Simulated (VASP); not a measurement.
Set up this calculation in VASP 6.6.1, as the native input.

* Task: single point
* Functional: HSE06
* Potentials or basis: VASP PAW PBE potentials, release 64 (Na_pv, I)
* Cutoff: 520 eV
* k mesh: 7 × 7 × 7
* Occupations: fermi-dirac, width 0.05 eV
* Spin: no spin polarisation
* Dipole correction: no
* Grid for exact exchange (PRECFOCK): Normal
* Further INCAR settings: ALGO = Normal; EDIFF = 1e-07; NBANDS = 14
* Share of exact exchange: 0.25
* Screening parameter: 0.2079 1/Å

Crystal: NaI.

```
Na I
1.0
     0.00000    3.20000    3.20000
     3.20000    0.00000    3.20000
     3.20000    3.20000    0.00000
Na I
1 1
Direct
  0.00000 0.00000 0.00000
  0.50000 0.50000 0.50000
```

These files were run (other wordings do the same):

POSCAR

```
NaI
1.0
    0.0000000000      3.2000000000      3.2000000000
    3.2000000000      0.0000000000      3.2000000000
    3.2000000000      3.2000000000      0.0000000000
Na I
1 1
Direct
    0.0000000000      0.0000000000      0.0000000000
    0.5000000000      0.5000000000      0.5000000000
```

INCAR.step1

```
PREC = Accurate
ENCUT = 520
EDIFF = 1E-5
ISMEAR = -1
SIGMA = 0.05
LREAL = F
LASPH = T
NELM = 80
ALGO = Normal
ISIF = 2
LWAVE = T
LCHARG = F
GGA = PE
NBANDS = 14
KPAR = 4
```

INCAR.step2

```
PREC = Accurate
ENCUT = 520
EDIFF = 1E-7
ISMEAR = -1
SIGMA = 0.05
LREAL = F
LASPH = T
NELM = 80
ALGO = Normal
ISIF = 2
LWAVE = F
LCHARG = F
GGA = PE
LHFCALC = T
HFSCREEN = 0.2079
PRECFOCK = Normal
ISTART = 1
NBANDS = 14
KPAR = 4
```

KPOINTS

```
Automatic mesh
0
Gamma
  7 7 7
```

Potentials or basis: VASP PAW PBE potentials, release 64 (Na_pv, I).

Run with:

```sh
$ cat potpaw_PBE.64/Na_pv/POTCAR potpaw_PBE.64/I/POTCAR > POTCAR
$ cp INCAR.step1 INCAR
$ mpirun -np 4 vasp_std > vasp.out
$ cp INCAR.step2 INCAR
$ mpirun -np 4 vasp_std > vasp.out
```

Results of the run:

| Property | Result |
| --- | --- |
| Pressure | 0.7 GPa |
| Band gap on the k mesh | 4.75 eV |

Caveat: the PAW data sets were made with another functional, which shifts forces and pressure a little; spin-orbit coupling is left out, which moves the levels of the heavy elements.

It took 18 min on 4 MPI ranks on Intel(R) Xeon(R) Platinum 8488C (Sapphire Rapids), with other jobs on the host, peak memory 0.34 GiB a rank.
